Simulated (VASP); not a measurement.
# BaTiO3 (P4mm) in VASP: single point with LDA

Aim: the single point of BaTiO3 with LDA.

Program: VASP 6.6.1. These are calculated values, not measurements. Logs are shortened: lines on timing, memory, paths and dates and some standing lists are left out, and cuts for length are marked.

### Step 1. The cell of the first run

It takes space group P4mm (No. 99, tetragonal). The conventional cell has a = 3.972 Å, b = 3.972 Å, c = 4.112 Å, α = 90.00°, β = 90.00°, γ = 90.00°. Ba (site symmetry 4mm) has 12 O at 2.79 to 2.92 Å and 8 Ti at 3.44 to 3.53 Å within 3.7 Å. Within 2.4 Å of Ti (site symmetry 4mm) lie 6 O at 1.82 to 2.29 Å. O (site symmetry 4mm) has 2 Ti at 1.82 to 2.29 Å within 2.4 Å. O (site symmetry 2mm) has 2 Ti at 1.99 Å within 2.6 Å.

### Step 2. Single point, LDA

The input, INCAR:

```
ALGO = Normal
EDIFF = 1E-6
ENCUT = 1340
GGA = CA
GGA_COMPAT = F
ISIF = 2
ISMEAR = 0
LASPH = T
LCHARG = F
LREAL = F
LWAVE = F
NBANDS = 28
NELM = 120
PREC = Accurate
SIGMA = 0.01
```

The input, KPOINTS:

```
k-points
0
Gamma
  6 6 6
```

The input, POSCAR:

```
BaTiO3
1.0
    3.9723669980      0.0000000000      0.0000000000
    0.0000000000      3.9723669980      0.0000000000
    0.0000000000      0.0000000000      4.1122280131
Ba Ti O
1 1 3
Direct
    0.0000000000      0.0000000000     -0.0043575938
    0.5000000000      0.5000000000      0.4775259965
    0.5000000000      0.5000000000      0.0345448926
    0.5000000000      0.0000000000      0.5176433524
    0.0000000000      0.5000000000      0.5176433524
```

Potentials or basis: VASP PAW LDA potentials, release 64 (Ba_sv, Ti_sv, O_h).

Launch:

```bash
$ cat potpaw_LDA.64/Ba_sv/POTCAR potpaw_LDA.64/Ti_sv/POTCAR potpaw_LDA.64/O_h/POTCAR > POTCAR
$ mpirun -np 1 vasp_std > vasp.out
```

OUTCAR:

```text
EDIFF = 1E-6
   ENCUT = 1340
   GGA = CA
   ISIF = 2
   ISMEAR = 0
   LASPH = T
   LREAL = F
   NELM = 120
   PREC = Accurate

 ion  position               nearest neighbor table
   1  0.000  0.000  0.996-   4 2.79   5 2.79   5 2.79   4 2.79   3 2.81   3 2.81   3 2.81   3 2.81
                             4 2.92   5 2.92   5 2.92   4 2.92   2 3.44   2 3.44   2 3.44   2 3.44
   2  0.500  0.500  0.478-   3 1.82   4 1.99   5 1.99   4 1.99   5 1.99   1 3.44   1 3.44   1 3.44
                             1 3.44   1 3.53   1 3.53   1 3.53   1 3.53
   3  0.500  0.500  0.035-   2 1.82   1 2.81   1 2.81   1 2.81   1 2.81
   4  0.500  0.000  0.518-   2 1.99   2 1.99   1 2.79   1 2.79   1 2.92   1 2.92
   5  0.000  0.500  0.518-   2 1.99   2 1.99   1 2.79   1 2.79   1 2.92   1 2.92

  LATTYP: Found a simple tetragonal cell.
 ALAT       =     3.9723669980
 C/A-ratio  =     1.0352084828

  Lattice vectors:

 A1 = (   3.9723669980,   0.0000000000,   0.0000000000)
 A2 = (   0.0000000000,   3.9723669980,   0.0000000000)
 A3 = (   0.0000000000,   0.0000000000,   4.1122280131)

Analysis of symmetry for initial positions (statically):
=====================================================================
 Subroutine PRICEL returns:
 Original cell was already a primitive cell.

 Routine SETGRP: Setting up the symmetry group for a
 simple tetragonal supercell.

 Subroutine GETGRP returns: Found  8 space group operations
 (whereof  8 operations were pure point group operations)
 out of a pool of 16 trial point group operations.

The static configuration has the point symmetry C_4v.

Analysis of symmetry for dynamics (positions and initial velocities):
=====================================================================
 Subroutine PRICEL returns:
 Original cell was already a primitive cell.

 Routine SETGRP: Setting up the symmetry group for a
 simple tetragonal supercell.

 Subroutine GETGRP returns: Found  8 space group operations
 (whereof  8 operations were pure point group operations)
 out of a pool of 16 trial point group operations.

The dynamic configuration has the point symmetry C_4v.

 Subroutine INISYM returns: Found  8 space group operations
 (whereof  8 operations are pure point group operations),
 and found     1 'primitive' translations

----------------------------------------------------------------------------------------

                                     Primitive cell

  volume of cell :      64.8897

  direct lattice vectors                    reciprocal lattice vectors
     3.972366998  0.000000000  0.000000000     0.251739077  0.000000000  0.000000000
     0.000000000  3.972366998  0.000000000     0.000000000  0.251739077  0.000000000
     0.000000000  0.000000000  4.112228013     0.000000000  0.000000000  0.243177177

  length of vectors
     3.972366998  3.972366998  4.112228013     0.251739077  0.251739077  0.243177177

  position of ions in fractional coordinates (direct lattice)
     0.000000000  0.000000000  0.995642406
     0.500000000  0.500000000  0.477525996
     0.500000000  0.500000000  0.034544893
     0.500000000  0.000000000  0.517643352
     0.000000000  0.500000000  0.517643352

  ion indices of the primitive-cell ions
   primitive index   ion index
                 1           1
                 2           2
                 3           3
                 4           4
                 5           5

----------------------------------------------------------------------------------------

 KPOINTS: k-points

Automatic generation of k-mesh.
 Grid dimensions read from file:
 generate k-points for:    6    6    6

 Generating k-lattice:

  Cartesian coordinates                     Fractional coordinates (reciprocal lattice)
     0.041956513  0.000000000  0.000000000     0.166666667  0.000000000  0.000000000
     0.000000000  0.041956513  0.000000000     0.000000000  0.166666667  0.000000000
     0.000000000  0.000000000  0.040529530     0.000000000  0.000000000  0.166666667

  Length of vectors
     0.041956513  0.041956513  0.040529530

  Shift w.r.t. Gamma in fractional coordinates (k-lattice)
     0.000000000  0.000000000  0.000000000

 Subroutine IBZKPT returns following result:
 ===========================================

 Found     40 irreducible k-points:

 Following reciprocal coordinates:
            Coordinates               Weight
  0.000000  0.000000  0.000000      1.000000
  0.166667  0.000000  0.000000      4.000000
  0.333333  0.000000  0.000000      4.000000
  0.500000  0.000000  0.000000      2.000000
  0.166667  0.166667  0.000000      4.000000
  0.333333  0.166667  0.000000      8.000000
[... 16 lines left out ...]
  0.333333  0.000000  0.333333      8.000000
  0.500000  0.000000  0.333333      4.000000
 [... further k-points ...]
   k-points           NKPTS =     40   k-points in BZ     NKDIM =     40   number of bands    NBANDS=     28
   number of dos      NEDOS =    301   number of ions     NIONS =      5
   total plane-waves  NPLWV = 115200
   dimension x,y,z NGX =    48 NGY =   48 NGZ =   50
   dimension x,y,z NGXF=    96 NGYF=   96 NGZF=  100
   ions per type =               1   1   3
   NGX,Y,Z   is equivalent  to a cutoff of  20.09, 20.09, 20.21 a.u.
   NGXF,Y,Z  is equivalent  to a cutoff of  40.18, 40.18, 40.43 a.u.
 SYSTEM =  unknown system
   PREC   = accura    normal or accurate (medium, high low for compatibility)
   ISTART =      0    job   : 0-new  1-cont  2-samecut
   ICHARG =      2    charge: 1-file 2-atom 10-const
   ISPIN  =      1    spin polarized calculation?
   LNONCOLLINEAR =      F non collinear calculations
   LSORBIT =      F    spin-orbit coupling
   LASPH  =      T    aspherical Exc in radial PAW
   ENCUT  = 1340.0 eV  98.49 Ry    9.92 a.u.  11.86 11.86 12.27*2*pi/ulx,y,z
   NELM   =    120;   NELMIN=  2; NELMDL= -5     # of ELM steps
   EDIFF  = 0.1E-05   stopping-criterion for ELM
   LREAL  =      F    real-space projection
   EDIFFG = 0.1E-04   stopping-criterion for IOM
   NSW    =      0    number of steps for IOM
   IBRION =     -1    ionic relax: 0-MD 1-quasi-New 2-CG
   NFREE  =      0    steps in history (QN), initial steepest desc. (CG)
   ISIF   =      2    stress and relaxation
   ISYM   =      2    0-nonsym 1-usesym 2-fastsym
   POTIM  = 0.5000    time-step for ionic-motion
   TEBEG  =    0.0;   TEEND  =   0.0 temperature during run
   PSTRESS=    0.0 pullay stress
   NELECT =      40.0000    total number of electrons
   NUPDOWN=      -1.0000    fix difference up-down
   EMIN   =  10.00;   EMAX   =-10.00  energy-range for DOS
   EFERMI =   0.00;   METHOD = LEGACY
   ISMEAR =     0;   SIGMA  =   0.01  broadening in eV -4-tet -1-fermi 0-gaus
   EFERMI_NEDOS =   21; number of points for ismear=-14 and -15
   IALGO  =     38    algorithm
   IMIX   =      4    mixing-type and parameters
     AMIX     =   0.40;   BMIX     =  1.00
     AMIX_MAG =   1.60;   BMIX_MAG =  1.00
  volume/ion in A,a.u.               =      12.98        87.58
  Fermi-wavevector in a.u.,A,eV,Ry     =   1.393273  2.632904 26.411757  1.941209
  Thomas-Fermi vector in A             =   2.516935
   LORBIT       =      0    0 simple, 1 ext, 2 COOP (PROOUT), +10 PAW based schemes
   GGA     = CA    functional components
   LHFCALC =     F    Hartree Fock is set to
   AEXX    =    0.0000 exact exchange contribution
   IVDW    =     0    specifies the selected vdW correction
   LEPSILON=     F    determine dielectric tensor
   LRPA    =     F    only Hartree local field effects (RPA)
 non-spin polarized calculation
 Gauss-broadening in eV      SIGMA  =   0.01
  energy-cutoff  :     1340.00
  volume of cell :       64.89
 maximum number of plane-waves:      7265
 NGX is ok and might be reduce to    48

 number of electron      39.9999999 magnetization

 Free energy of the ion-electron system (eV)
  ---------------------------------------------------
  ext. energy  EPLUGINS =         0.00000000
  ---------------------------------------------------
  free energy    TOTEN  =       -44.14417540 eV

  energy without entropy =      -44.14417540  energy(sigma->0) =      -44.14417540

 E-fermi :   4.1346     XC(G=0): -11.6654

 val. band max:        3.9407989936   @ k =   0.5000   0.5000   0.5000
 cond. band min:       5.6621129263   @ k =   0.0000   0.0000   0.0000
 fundamental gap:      1.7213139327
 Fermi energy:         4.1346117788

 k-point     1 :       0.0000    0.0000    0.0000
  band No.  band energies     occupation
      1     -51.8853      2.00000
      2     -28.6038      2.00000
      3     -28.4964      2.00000
      4     -28.4964      2.00000
      5     -20.9396      2.00000
      6     -12.7597      2.00000
[... 20 lines left out ...]
     27       8.8549      0.00000
     28      10.7953      0.00000

 k-point     2 :       0.1667    0.0000    0.0000
  band No.  band energies     occupation
      1     -51.8850      2.00000
      2     -28.6032      2.00000
      3     -28.5112      2.00000
      4     -28.4959      2.00000
      5     -20.9088      2.00000
      6     -12.7844      2.00000
[... 20 lines left out ...]
     27       9.3831      0.00000
     28      11.4578      0.00000

 k-point     3 :       0.3333    0.0000    0.0000
  band No.  band energies     occupation
      1     -51.8844      2.00000
      2     -28.6019      2.00000
      3     -28.5406      2.00000
      4     -28.4947      2.00000
      5     -20.8459      2.00000
      6     -12.9197      2.00000
[... 20 lines left out ...]
     27      10.5415      0.00000
     28      11.9527      0.00000

 k-point     4 :       0.5000    0.0000    0.0000
  band No.  band energies     occupation
      1     -51.8841      2.00000
      2     -28.6012      2.00000
      3     -28.5552      2.00000
      4     -28.4941      2.00000
      5     -20.8137      2.00000
      6     -13.0093      2.00000
[... 578 lines left out ...]
     27      10.9118      0.00000
     28      12.3956      0.00000

 k-point    23 :       0.3333    0.0000    0.3333
  band No.  band energies     occupation
      1     -51.8838      2.00000
      2     -28.6309      2.00000
      3     -28.5386      2.00000
      4     -28.4936      2.00000
      5     -20.7948      2.00000
      6     -12.6272      2.00000
[... 20 lines left out ...]
     27      11.9504      0.00000
     28      12.3403      0.00000

 k-point    24 :       0.5000    0.0000    0.3333
  band No.  band energies     occupation
      1     -51.8835      2.00000
      2     -28.6300      2.00000
      3     -28.5529      2.00000
      4     -28.4930      2.00000
      5     -20.7703      2.00000
      6     -12.5982      2.00000
[... 20 lines left out ...]
     27      11.8051      0.00000
     28      13.1457      0.00000

 [... further k-points ...]

------------------------ aborting loop because EDIFF is reached ----------------------------------------

  FORCE on cell =-STRESS in cart. coord.  units (eV):
  Direction    XX          YY          ZZ          XY          YZ          ZX
  --------------------------------------------------------------------------------------
  -------------------------------------------------------------------------------------
  Total       -2.4394295     -2.4394295     -2.2603738      0.0000000     -0.0000000      0.0000000
  in kB      -60.2313973    -60.2313973    -55.8103742      0.0000000     -0.0000000      0.0000000
  external PRESSURE =     -58.7577230 kB  Pullay stress =       0.0000000 kB

 VOLUME and BASIS-vectors are now :
 -----------------------------------------------------------------------------
  energy-cutoff  :     1340.00
  volume of cell :       64.89
      direct lattice vectors                 reciprocal lattice vectors
     3.972366998  0.000000000  0.000000000     0.251739077  0.000000000  0.000000000
     0.000000000  3.972366998  0.000000000     0.000000000  0.251739077  0.000000000
     0.000000000  0.000000000  4.112228013     0.000000000  0.000000000  0.243177177

 POSITION                                       TOTAL-FORCE (eV/Angst)
 -----------------------------------------------------------------------------------
      0.00000      0.00000      4.09431         0.000000     -0.000000     -0.021399
      1.98618      1.98618      1.96370        -0.000000     -0.000000     -0.004987
      1.98618      1.98618      0.14206        -0.000000      0.000000      0.030339
      1.98618      0.00000      2.12867        -0.000000     -0.000000     -0.001976
      0.00000      1.98618      2.12867        -0.000000     -0.000000     -0.001976
 -----------------------------------------------------------------------------------
    total drift:                                0.000000      0.000000     -0.000704

  FREE ENERGIE OF THE ION-ELECTRON SYSTEM (eV)
  ---------------------------------------------------
  free  energy   TOTEN  =       -44.1441753991 eV

  energy  without entropy=      -44.1441753991  energy(sigma->0) =      -44.14417540
```

It took 5.9 min on 1 thread of AMD EPYC 7R43 (Zen 3), shared host; peak memory 0.44 GiB.

What came out:

```
Free energy            : -44.1442 eV
Pressure               : -5.9 GPa
Largest force          : 0.030 eV/Å
Band gap on the k mesh : 1.72 eV (least direct gap 2.22 eV)
```

Forces on the atoms (eV/Å):
```
Ba   0.000  0.000 -0.021
Ti   0.000  0.000 -0.005
O    0.000  0.000  0.030
O    0.000  0.000 -0.002
O    0.000  0.000 -0.002
```

Stress tensor (GPa, compression positive):
```
-6.02  0.00  0.00
 0.00 -6.02  0.00
 0.00  0.00 -5.58
```

Caveat: the cell stands under tension; spin-orbit coupling is left out, which moves the levels of the heavy elements. A k mesh can miss the band edges.
